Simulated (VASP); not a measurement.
# Co (P6_3/mmc) in VASP: single point with PBE+D3(BJ)

Aim: the single point of Co with PBE+D3(BJ).

Everything below comes from runs of VASP 6.6.1. Logs are shortened: lines on timing, memory, paths and dates and some standing lists are left out, and cuts for length are marked.

## Step 1: The cell of the first run

The structure is hexagonal, space group P6_3/mmc (No. 194). The conventional cell has a = 2.471 Å, b = 2.471 Å, c = 8.088 Å, α = 90.00°, β = 90.00°, γ = 120.00°. Co (site symmetry -3m) has 12 Co at 2.47 Å within 3.3 Å. Within 3.3 Å of Co (site symmetry -6m2) lie 12 Co at 2.47 Å.

## Step 2: Single point, PBE+D3(BJ), collinear spin, ferromagnetic start

Contents of INCAR:

```
SYSTEM = Co
PREC = Accurate ; ENCUT = 600
EDIFF = 1E-6 ; ISMEAR = 0
SIGMA = 0.1 ; LREAL = .False.
LASPH = .True. ; NELM = 200
ALGO = Normal ; ISIF = 2
LWAVE = .False. ; LCHARG = .False.
ISPIN = 2 ; MAGMOM = 3 3 3 3
LORBIT = 11 ; LMAXMIX = 4
GGA = PE ; IVDW = 12
NBANDS = 30 ; GGA_COMPAT = .False.
```

Contents of KPOINTS:

```
regular mesh
0
Gamma
  9 9 2
  0 0 0
```

Contents of POSCAR:

```
Co
1.0
    2.4705617809      0.0000000000      0.0000000000
   -1.2352808905      2.1395692639      0.0000000000
    0.0000000000      0.0000000000      8.0882338000
Co
4
Direct
    0.0000000000      0.0000000000      0.0000000000
    0.3333333300      0.6666666700      0.2500000000
    0.0000000000      0.0000000000      0.5000000000
    0.6666666700      0.3333333300      0.7500000000
```

Potentials or basis: VASP PAW PBE potentials, release 64 (Co).

Command:

```
$ cat potpaw_PBE.64/Co/POTCAR > POTCAR
$ mpirun -np 1 vasp_std > vasp.out
```

OUTCAR:

```text
SYSTEM = Co
   PREC = Accurate
   ENCUT = 600
   EDIFF = 1E-6
   ISMEAR = 0
   LREAL = .False.
   LASPH = .True.
   NELM = 200
   ISIF = 2
   ISPIN = 2
   LORBIT = 11
   GGA = PE
   IVDW = 12
 IVDW          = 12

 ion  position               nearest neighbor table
   1  0.000  0.000  0.000-   2 2.47   4 2.47   4 2.47   2 2.47   4 2.47   2 2.47
   2  0.333  0.667  0.250-   1 2.47   3 2.47   1 2.47   3 2.47   1 2.47   3 2.47
   3  0.000  0.000  0.500-   2 2.47   4 2.47   4 2.47   2 2.47   4 2.47   2 2.47
   4  0.667  0.333  0.750-   1 2.47   3 2.47   1 2.47   3 2.47   1 2.47   3 2.47

  LATTYP: Found a hexagonal cell.
 ALAT       =     2.4705617809
 C/A-ratio  =     3.2738439745

  Lattice vectors:

 A1 = (   2.4705617809,   0.0000000000,   0.0000000000)
 A2 = (  -1.2352808905,   2.1395692639,   0.0000000000)
 A3 = (   0.0000000000,   0.0000000000,   8.0882338000)

Analysis of symmetry for initial positions (statically):
=====================================================================
 Subroutine PRICEL returns:
 Original cell was already a primitive cell.

 Routine SETGRP: Setting up the symmetry group for a
 hexagonal supercell.

 Subroutine GETGRP returns: Found 24 space group operations
 (whereof 12 operations were pure point group operations)
 out of a pool of 24 trial point group operations.

The static configuration has the point symmetry D_3d.
 The point group associated with its full space group is D_6h.

Analysis of symmetry for dynamics (positions and initial velocities):
=====================================================================
 Subroutine PRICEL returns:
 Original cell was already a primitive cell.

 Routine SETGRP: Setting up the symmetry group for a
 hexagonal supercell.

 Subroutine GETGRP returns: Found 24 space group operations
 (whereof 12 operations were pure point group operations)
 out of a pool of 24 trial point group operations.

The dynamic configuration has the point symmetry D_3d.
 The point group associated with its full space group is D_6h.

Analysis of structural, dynamic, and magnetic symmetry:
=====================================================================
 Subroutine PRICEL returns:
 Original cell was already a primitive cell.

 Routine SETGRP: Setting up the symmetry group for a
 hexagonal supercell.

 Subroutine GETGRP returns: Found 24 space group operations
 (whereof 12 operations were pure point group operations)
 out of a pool of 24 trial point group operations.

The overall configuration has the point symmetry D_3d.
 The point group associated with its full space group is D_6h.

 Subroutine INISYM returns: Found 24 space group operations
 (whereof 12 operations are pure point group operations),
 and found     1 'primitive' translations

----------------------------------------------------------------------------------------

                                     Primitive cell

  volume of cell :      42.7539

  direct lattice vectors                    reciprocal lattice vectors
     2.470561781  0.000000000  0.000000000     0.404766239  0.233691897  0.000000000
    -1.235280890  2.139569264  0.000000000     0.000000000  0.467383794  0.000000000
     0.000000000  0.000000000  8.088233800     0.000000000  0.000000000  0.123636386

  length of vectors
     2.470561781  2.470561781  8.088233800     0.467383794  0.467383794  0.123636386

  position of ions in fractional coordinates (direct lattice)
     0.000000000  0.000000000  0.000000000
     0.333333330  0.666666670  0.250000000
     0.000000000  0.000000000  0.500000000
     0.666666670  0.333333330  0.750000000

  ion indices of the primitive-cell ions
   primitive index   ion index
                 1           1
                 2           2
                 3           3
                 4           4

----------------------------------------------------------------------------------------

 KPOINTS: regular mesh

Automatic generation of k-mesh.
 Grid dimensions read from file:
 generate k-points for:    9    9    2

 Generating k-lattice:

  Cartesian coordinates                     Fractional coordinates (reciprocal lattice)
     0.044974027  0.025965766  0.000000000     0.111111111 -0.000000000  0.000000000
     0.000000000  0.051931533  0.000000000     0.000000000  0.111111111  0.000000000
     0.000000000  0.000000000  0.061818193     0.000000000  0.000000000  0.500000000

  Length of vectors
     0.051931533  0.051931533  0.061818193

  Shift w.r.t. Gamma in fractional coordinates (k-lattice)
     0.000000000  0.000000000  0.000000000

 Subroutine IBZKPT returns following result:
 ===========================================

 Found     24 irreducible k-points:

 Following reciprocal coordinates:
            Coordinates               Weight
  0.000000  0.000000  0.000000      1.000000
  0.111111  0.000000  0.000000      6.000000
  0.222222  0.000000  0.000000      6.000000
  0.333333  0.000000  0.000000      6.000000
  0.444444  0.000000  0.000000      6.000000
  0.111111  0.111111  0.000000      6.000000
[... 16 lines left out ...]
  0.333333  0.222222  0.500000     12.000000
  0.333333  0.333333  0.500000      2.000000
   k-points           NKPTS =     24   k-points in BZ     NKDIM =     24   number of bands    NBANDS=     30
   number of dos      NEDOS =    301   number of ions     NIONS =      4
   total plane-waves  NPLWV =  28000
   dimension x,y,z NGX =    20 NGY =   20 NGZ =   70
   dimension x,y,z NGXF=    40 NGYF=   40 NGZF=  140
   ions per type =               4
   NGX,Y,Z   is equivalent  to a cutoff of  13.46, 13.46, 14.39 a.u.
   NGXF,Y,Z  is equivalent  to a cutoff of  26.92, 26.92, 28.78 a.u.
 SYSTEM =  Co
   PREC   = accura    normal or accurate (medium, high low for compatibility)
   ISTART =      0    job   : 0-new  1-cont  2-samecut
   ICHARG =      2    charge: 1-file 2-atom 10-const
   ISPIN  =      2    spin polarized calculation?
   LNONCOLLINEAR =      F non collinear calculations
   LSORBIT =      F    spin-orbit coupling
   LASPH  =      T    aspherical Exc in radial PAW
   ENCUT  =  600.0 eV  44.10 Ry    6.64 a.u.   4.93  4.93 16.15*2*pi/ulx,y,z
   NELM   =    200;   NELMIN=  2; NELMDL= -5     # of ELM steps
   EDIFF  = 0.1E-05   stopping-criterion for ELM
   LREAL  =      F    real-space projection
   EDIFFG = 0.1E-04   stopping-criterion for IOM
   NSW    =      0    number of steps for IOM
   IBRION =     -1    ionic relax: 0-MD 1-quasi-New 2-CG
   NFREE  =      0    steps in history (QN), initial steepest desc. (CG)
   ISIF   =      2    stress and relaxation
   ISYM   =      2    0-nonsym 1-usesym 2-fastsym
   POTIM  = 0.5000    time-step for ionic-motion
   TEBEG  =    0.0;   TEEND  =   0.0 temperature during run
   PSTRESS=    0.0 pullay stress
   NELECT =      36.0000    total number of electrons
   NUPDOWN=      -1.0000    fix difference up-down
   EMIN   =  10.00;   EMAX   =-10.00  energy-range for DOS
   EFERMI =   0.00;   METHOD = LEGACY
   ISMEAR =     0;   SIGMA  =   0.10  broadening in eV -4-tet -1-fermi 0-gaus
   EFERMI_NEDOS =   21; number of points for ismear=-14 and -15
   IALGO  =     38    algorithm
   IMIX   =      4    mixing-type and parameters
     AMIX     =   0.40;   BMIX     =  1.00
     AMIX_MAG =   1.60;   BMIX_MAG =  1.00
  volume/ion in A,a.u.               =      10.69        72.13
  Fermi-wavevector in a.u.,A,eV,Ry     =   1.545908  2.921343 32.515647  2.389833
  Thomas-Fermi vector in A             =   2.651220
   LORBIT       =     11    0 simple, 1 ext, 2 COOP (PROOUT), +10 PAW based schemes
   GGA     = PE    functional components
   LHFCALC =     F    Hartree Fock is set to
   AEXX    =    0.0000 exact exchange contribution
   IVDW    =    12    specifies the selected vdW correction
   LEPSILON=     F    determine dielectric tensor
   LRPA    =     F    only Hartree local field effects (RPA)
 spin polarized calculation
 Gauss-broadening in eV      SIGMA  =   0.10
  energy-cutoff  :      600.00
  volume of cell :       42.75
 maximum number of plane-waves:      1473
 NGX is ok and might be reduce to    20

 number of electron      36.0000000 magnetization      12.0000000

 number of electron      36.0000003 magnetization       6.3826270

 Free energy of the ion-electron system (eV)
  ---------------------------------------------------
  ext. energy  EPLUGINS =         0.00000000
  ---------------------------------------------------
  free energy    TOTEN  =       -28.09431282 eV

  energy without entropy =      -28.07102197  energy(sigma->0) =      -28.08266740

 E-fermi :  10.5239     XC(G=0): -13.4927

 val. band max:       10.5186805733   @ k =   0.4444   0.1111   0.0000
 cond. band min:      10.5258347861   @ k =   0.2222   0.1111   0.5000
 fundamental gap:      0.0071542127
 Fermi energy:        10.5238796249

 spin component 1

 k-point     1 :       0.0000    0.0000    0.0000
  band No.  band energies     occupation
      1       1.4639      1.00000
      2       3.6914      1.00000
      3       3.6970      1.00000
      4       5.2787      1.00000
      5       7.4784      1.00000
      6       7.5181      1.00000
[... 22 lines left out ...]
     29      33.1009      0.00000
     30      34.0111      0.00000

 k-point     2 :       0.1111    0.0000    0.0000
  band No.  band energies     occupation
      1       1.9021      1.00000
      2       4.0607      1.00000
      3       4.0669      1.00000
      4       5.5491      1.00000
      5       7.2340      1.00000
      6       7.3526      1.00000
[... 22 lines left out ...]
     29      31.2592      0.00000
     30      31.3059      0.00000

 k-point     3 :       0.2222    0.0000    0.0000
  band No.  band energies     occupation
      1       3.1219      1.00000
      2       4.9172      1.00000
      3       4.9299      1.00000
      4       6.0905      1.00000
      5       6.9164      1.00000
      6       7.0009      1.00000
[... 659 lines left out ...]
      6       6.5418      1.00000
[... 22 lines left out ...]
     29      21.8472      0.00000
     30      21.8472      0.00000

 k-point    24 :       0.3333    0.3333    0.5000
  band No.  band energies     occupation
      1       6.2817      1.00000
      2       6.2817      1.00000
      3       6.5594      1.00000
      4       6.5594      1.00000
      5       6.6741      1.00000
      6       6.6741      1.00000
[... 22 lines left out ...]
     29      21.4882      0.00000
     30      21.4882      0.00000
 Fermi energy:        10.5238796249

 spin component 2

 k-point     1 :       0.0000    0.0000    0.0000
  band No.  band energies     occupation
      1       1.4802      1.00000
      2       3.7780      1.00000
      3       3.7784      1.00000
      4       6.1721      1.00000
      5       8.7806      1.00000
      6       8.8563      1.00000
[... 22 lines left out ...]
     29      32.8051      0.00000
     30      33.7702      0.00000

 k-point     2 :       0.1111    0.0000    0.0000
  band No.  band energies     occupation
      1       1.9206      1.00000
      2       4.1600      1.00000
      3       4.1605      1.00000
      4       6.4781      1.00000
      5       8.5737      1.00000
      6       8.7534      1.00000
[... 22 lines left out ...]
     29      31.3017      0.00000
     30      31.3872      0.00000

 k-point     3 :       0.2222    0.0000    0.0000
  band No.  band energies     occupation
      1       3.1643      1.00000
      2       5.1441      1.00000
      3       5.1444      1.00000
      4       7.1432      1.00000
      5       8.1815      1.00000
      6       8.2426      1.00000
[... 682 lines left out ...]
     29      22.4148      0.00000
     30      22.4148      0.00000

 k-point    24 :       0.3333    0.3333    0.5000
  band No.  band energies     occupation
      1       7.6281      1.00000
      2       7.6281      1.00000
      3       7.7315      1.00000
      4       7.7315      1.00000
      5       7.7393      1.00000
      6       7.7393      1.00000
[... 22 lines left out ...]
     29      22.0789      0.00000
     30      22.0789      0.00000

------------------------ aborting loop because EDIFF is reached ----------------------------------------

 Edisp (eV)   -1.69346

 E8    (eV) :    -0.7431

  FORCE on cell =-STRESS in cart. coord.  units (eV):
  Direction    XX          YY          ZZ          XY          YZ          ZX
  --------------------------------------------------------------------------------------
  -------------------------------------------------------------------------------------
  Total      -0.94314    -0.94314    -1.09999     0.00000     0.00000     0.00000
  in kB     -35.34363   -35.34363   -41.22141     0.00000     0.00000     0.00000
  external pressure =      -37.30 kB  Pullay stress =        0.00 kB

 VOLUME and BASIS-vectors are now :
 -----------------------------------------------------------------------------
  energy-cutoff  :      600.00
  volume of cell :       42.75
      direct lattice vectors                 reciprocal lattice vectors
     2.470561781  0.000000000  0.000000000     0.404766239  0.233691897  0.000000000
    -1.235280890  2.139569264  0.000000000     0.000000000  0.467383794  0.000000000
     0.000000000  0.000000000  8.088233800     0.000000000  0.000000000  0.123636386

 POSITION                                       TOTAL-FORCE (eV/Angst)
 -----------------------------------------------------------------------------------
      0.00000      0.00000      0.00000         0.000000      0.000000      0.000000
     -0.00000      1.42638      2.02206         0.000000     -0.000000     -0.000000
      0.00000      0.00000      4.04412         0.000000      0.000000      0.000000
      1.23528      0.71319      6.06618        -0.000000      0.000000     -0.000000
 -----------------------------------------------------------------------------------
    total drift:                               -0.000000      0.000000      0.000000

  FREE ENERGIE OF THE ION-ELECTRON SYSTEM (eV)
  ---------------------------------------------------
  free  energy   TOTEN  =       -29.7877699652 eV

  energy  without entropy=      -29.7644791156  energy(sigma->0) =      -29.77612454

 total charge

# of ion       s       p       d       tot
------------------------------------------
    1        0.496   0.534   7.276   8.305
    2        0.495   0.536   7.267   8.298
    3        0.496   0.534   7.276   8.305
    4        0.495   0.536   7.267   8.298
--------------------------------------------------
tot          1.983   2.139  29.086  33.208

 magnetization (x)

# of ion       s       p       d       tot
------------------------------------------
    1       -0.014  -0.049   1.658   1.595
    2       -0.014  -0.047   1.685   1.625
    3       -0.014  -0.049   1.658   1.595
    4       -0.014  -0.047   1.685   1.625
--------------------------------------------------
tot         -0.056  -0.192   6.687   6.439
```

It took 1.9 min on 1 thread of Intel Xeon 8481C, shared host; peak memory 0.23 GiB.

Results:

```
Free energy                                           : -29.7878 eV
Pressure                                              : -3.7 GPa
Net moment                                            : 6.38 μB per cell
Site moments                                          : Co +1.59, +1.62 (each value once) μB
Valence electrons inside the program's atomic spheres : Co 8.30
Dispersion energy per atom                            : -0.423 eV
```

Caveat: the k points lie up to 0.39 Å⁻¹ apart.
